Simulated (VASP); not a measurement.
A run of VASP 6.6.1 is set up as follows.

Contents of POSCAR:

```
TiN
1.0
    0.0000000000      2.1162502804      2.1162502804
    2.1162502804      0.0000000000      2.1162502804
    2.1162502804      2.1162502804      0.0000000000
Ti N
1 1
Direct
    0.0000000000      0.0000000000      0.0000000000
    0.5000000000      0.5000000000      0.5000000000
```

Contents of INCAR.step1:

```
ALGO = Normal
EDIFF = 1E-5
ENCUT = 660
GGA = PE
GGA_COMPAT = F
ISMEAR = 0
LASPH = T
LCHARG = F
LREAL = F
LWAVE = T
NBANDS = 16
NELM = 120
PREC = Accurate
SIGMA = 0.1
```

INCAR.step2

```
ALGO = Normal
EDIFF = 1E-6
ENCUT = 660
GGA_COMPAT = F
ISIF = 2
ISMEAR = 0
ISTART = 1
LASPH = T
LCHARG = T
LELF = T
LMIXTAU = T
LREAL = F
LVHAR = T
LWAVE = F
METAGGA = R2SCAN
NBANDS = 16
NELM = 120
PREC = Accurate
SIGMA = 0.1
```

KPOINTS

```
k-points
0
Gamma
  16 16 16
```

Potentials or basis: VASP PAW PBE potentials, release 64 (Ti_sv, N).

Run with:

```console
$ cat potpaw_PBE.64/Ti_sv/POTCAR potpaw_PBE.64/N/POTCAR > POTCAR
$ cp INCAR.step1 INCAR
$ mpirun -np 1 vasp_std > vasp.out
$ cp INCAR.step2 INCAR
$ mpirun -np 1 vasp_std > vasp.out
```

Task: Predict the band gap on the k mesh.

Result: Zero (an odd number of electrons rules out a gap without spin polarisation).

Task: Estimate the pressure.

Result: 1.6 GPa.

Caveat: the PAW data sets were made with another functional, which shifts forces and pressure a little; an odd number of electrons without spin polarisation forces a metal; a magnetic or distorted state may lie lower.

Cost: the r2SCAN single point behind this (2 atoms in its input) needed 4.7 min on one MPI rank of Intel Xeon (Emerald Rapids). The host was shared with other jobs.
